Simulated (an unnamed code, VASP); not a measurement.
# Sr2BeTe3: VASP beside the unnamed code

Contents of INCAR:

```
PREC = Accurate
ENCUT = 600
EDIFF = 1E-6
ISMEAR = 0
SIGMA = 0.1
LREAL = False
LASPH = True
NELM = 100
ALGO = Normal
ISIF = 3
LWAVE = False
LCHARG = False
GGA = PE
IBRION = 2
NSW = 90
EDIFFG = -0.04
```

The input KPOINTS:

```
Automatic mesh
0
Gamma
  6 6 2
```

Contents of POSCAR:

```
Sr2BeTe3
1.0
    4.7644881100      0.0000000000      0.0000000000
   -2.3822440500      4.1261677400      0.0000000000
    0.0000000000      0.0000000000     12.8920591500
Sr Be Te
2 1 3
Direct
    0.3333333300      0.6666666700      0.4769883700
    0.6666666700      0.3333333300      0.8647946600
    0.0000000000      0.0000000000      0.1830441600
    0.0000000000      0.0000000000      0.0000000000
    0.3333333300      0.6666666700      0.2243874300
    0.6666666700      0.3333333300      0.6121937100
```

Input for the unnamed code:

```yaml
crystal:
  lattice:
    - [4.76448811, 0.0, 0.0]
    - [-2.38224405, 4.12616774, 0.0]
    - [0.0, 0.0, 12.89205915]
  atoms:
    - { symbol: Sr, position: [0.33333333, 0.66666667, 0.47698837] }
    - { symbol: Sr, position: [0.66666667, 0.33333333, 0.86479466] }
    - { symbol: Be, position: [0.0, 0.0, 0.18304416] }
    - { symbol: Te, position: [0.0, 0.0, 0.0] }
    - { symbol: Te, position: [0.33333333, 0.66666667, 0.22438743] }
    - { symbol: Te, position: [0.66666667, 0.33333333, 0.61219371] }
basis:
  ecutwfc: 420
kpoints:
  mp_grid: { grid: [6, 6, 2] }
hamiltonian:
  xc: pbe
scf:
  occupations: { method: gaussian, width: 0.1 }
  lower_state_search: "off"
output:
  forces: true
  stress: true
  eigenvalues: true
relax:
  adjacent_minimum: "off"
  f_tol: 0.04
  max_steps: 70
  cell: { stress_tol: 0.4 }
```

Alike in both runs: task relaxation of cell and atoms; functional PBE; k mesh 6 × 6 × 2; occupations gaussian, width 0.1 eV; no spin polarisation.

|  | VASP | unnamed code |
| --- | --- | --- |
| version | VASP 6.6.1 | unnamed code |
| potentials or method | VASP PAW PBE potentials, release 64 (Sr_sv, Be, Te) | scalar-relativistic, plane waves, PAW |
| plane-wave cutoff (eV) | 600 | 420 |
| valence electrons in the cell | 40 | 70 |

|  | VASP | unnamed code | unnamed code less VASP |
| --- | --- | --- | --- |
| gap on the k mesh at the Fermi level, each at its own relaxed structure (eV) | 1.46 | 1.48 | +0.019 |
| relaxed volume (Å³/atom) | 40.32 | 40.68 | +0.353 |
| relaxed length of the cell vector where the two differ most in proportion (Å) | 4.680 | 4.712 | +0.0320 |

VASP's potentials hold 40 valence electrons a cell and the unnamed code's 70, so a difference there can come from the potentials and not from the codes.

Neither program's run includes spin-orbit coupling.

How long it took:

- unnamed code: 65 s of wall time on 1 thread of an Intel Xeon at 2.7 GHz, started by `dft run input.yaml --threads 1 --pin off --max-ram 2560MiB --backend cpu --events-out ev --progress --plain --runs-dir out`.

Each time is that of a single run on a host shared with other jobs, which can slow it. The unnamed code's time covers its whole relaxation, of 4 steps. The unnamed code was a development build. These times show the scale of the cost.
